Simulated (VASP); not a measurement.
**Sc: single point with BLYP**

Sc:

```
Sc
1.0
     3.30900    0.00000    0.00000
    -1.65450    2.86568    0.00000
     0.00000    0.00000    5.27330
Sc
2
Direct
  0.33333 0.66667 0.25000
  0.66667 0.33333 0.75000
```

```
Program                : VASP 6.6.1
Task                   : single point
Functional             : BLYP
Potentials or basis    : VASP PAW PBE potentials, release 64 (Sc_sv)
Cutoff                 : 500 eV
k mesh                 : 9 × 9 × 5
Occupations            : methfessel-paxton, width 0.05 eV
Spin                   : no spin polarisation
Dipole correction      : no
Further INCAR settings : ALGO = Normal; EDIFF = 1e-06; NBANDS = 18
```

```
Pressure               : 0.0 GPa
Band gap on the k mesh : zero (bands 11 and 12 overlap by 1.12 eV)
```

Stress tensor (GPa, compression positive):
```
 0.63  0.00  0.00
 0.00  0.63  0.00
 0.00  0.00 -1.39
```

Levels at points of the mesh, in eV from the Fermi level:
| k point | band 7 | band 8 | band 9 | band 10 | band 11 | band 12 | band 13 | band 14 | band 15 | band 16 |
| --- | --- | --- | --- | --- | --- | --- | --- | --- | --- | --- |
| (0.00, 0.00, 0.00) | -27.87 | -27.86 | -4.98 | -1.64 | 0.59 | 1.50 | 1.50 | 1.61 | 1.90 | 1.90 |

Run time: 33 s on 1 thread of Intel Xeon 8481C (shared host), peak memory 0.17 GiB.

Caveat: the PAW data sets were made with another functional, which shifts forces and pressure a little.
